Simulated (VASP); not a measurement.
Write the native input for VASP 6.6.1 that does the following.

- Task: single point
- Functional: PBE
- Dispersion: D3(BJ)
- Potentials or basis: VASP PAW PBE potentials, release 64 (Ge_d, Se)
- Cutoff: 410 eV
- k mesh: 6 × 6 × 1
- Occupations: gaussian, width 0.1 eV
- Spin: no spin polarisation
- Dipole correction: yes
- Further INCAR settings: ALGO = Normal; EDIFF = 1e-06; NBANDS = 20; NELMDL = -8

The structure of GeSe2 lies in POSCAR:

```
GeSe2
1.0
    3.5852105153      0.0000000000      0.0000000000
   -1.7926052576      3.1048833842      0.0000000000
    0.0000000000      0.0000000000     32.0000000000
Ge Se
1 2
Direct
    0.0000000000      0.0000000000      0.5000000000
    0.3333333333      0.6666666667      0.5476534161
    0.6666666667      0.3333333333      0.4523465839
```

These files were run (other wordings do the same):

INCAR

```
PREC     = Accurate       # precision mode
ENCUT    = 410            # plane-wave cutoff, eV
EDIFF    = 1E-6           # SCF threshold, eV
ISMEAR   = 0              # smearing method
SIGMA    = 0.1            # smearing width, eV
LREAL    = F              # projectors in reciprocal space
LASPH    = T              # aspherical terms in the spheres
NELM     = 120            # most SCF steps
ALGO     = Normal         # electronic algorithm
ISIF     = 2              # what is computed and relaxed
LWAVE    = F              # write WAVECAR
LCHARG   = T              # write CHGCAR
LDIPOL   = T            
IDIPOL   = 3            
DIPOL    = 0.5 0.5 0.500
GGA      = PE             # functional
IVDW     = 12             # dispersion correction
LELF     = T              # ELF
LVHAR    = T            
LVACPOTAV= T            
NBANDS   = 20             # bands
GGA_COMPAT= F            
NELMDL   = -8
```

KPOINTS

```
regular mesh
0
Gamma
  6 6 1
```

Potentials or basis: VASP PAW PBE potentials, release 64 (Ge_d, Se).

Run with:

```console
$ cat potpaw_PBE.64/Ge_d/POTCAR potpaw_PBE.64/Se/POTCAR > POTCAR
$ mpirun -np 1 vasp_std > vasp.out
```

Results of the run:

```yaml
Largest_force: 0.020 eV/Å
Band_gap_on_the_k_mesh: zero (bands 13 and 14 overlap by 0.06 eV)
Dispersion_energy_per_atom: -0.254 eV
Work_function_of_the_upper_face: 5.54 eV
Work_function_of_the_lower_face: 5.54 eV
```

Run time: 71 s on 1 thread of Intel Xeon 8481C, with other jobs on the host, peak memory 0.35 GiB.
